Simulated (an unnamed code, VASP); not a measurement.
## One calculation of Ge, two programs

```
Ge
1.0
     4.03465    0.00000    0.00000
    -2.01733    3.49411    0.00000
     0.00000    0.00000    6.58248
Ge
4
Direct
  0.33333 0.66667 0.99921
  0.66667 0.33333 0.49921
  0.33333 0.66667 0.37479
  0.66667 0.33333 0.87479
```

Change from the starting cell: strained cell.

Alike in both runs: functional r2SCAN; k mesh 9 × 9 × 6; occupations gaussian, width 0.01 eV; no spin polarisation.

The unnamed code relaxed the structure, and its values are those at the end. VASP's run is a single point on that final structure, the one shown.

|  | VASP | unnamed code |
| --- | --- | --- |
| version | VASP 6.6.1 | unnamed code |
| potentials or method | VASP PAW PBE potentials, release 64 (Ge_d) | scalar-relativistic, plane waves, PAW |
| plane-wave cutoff (eV) | 550 | 500 |
| valence electrons in the cell | 56 | 56 |

|  | VASP | unnamed code | unnamed code less VASP |
| --- | --- | --- | --- |
| gap on the k mesh at the Fermi level (eV) | none | none | - |
| pressure (GPa) | -1.0 | -1.2 | -0.14 |

VASP's potentials were made for PBE, not for r2SCAN. A gap of «none» marks a metal or a gap that the smearing closes. The functional is the same, so the differences come from potentials, cutoffs and numerics. The unnamed code's warnings: stress scf threshold loose.

How long it took:

|  | unnamed code | VASP |
| --- | --- | --- |
| wall time | 13 s | not given |
| run on | 4 threads | 1 core |
| processor | Arm Neoverse V2 | virtual AMD Turin |
| launch command | `dft run input.yaml --threads 4 --pin off --max-ram 10240MiB --backend cpu --events-out ev --progress --plain --runs-dir out` | `mpirun -np 1 vasp_std > vasp.out` |

Each run was timed once on a host shared with other jobs, which can slow it. The unnamed code's time covers its whole relaxation, of 2 steps. The unnamed code was a development build. These times show the scale of the cost.
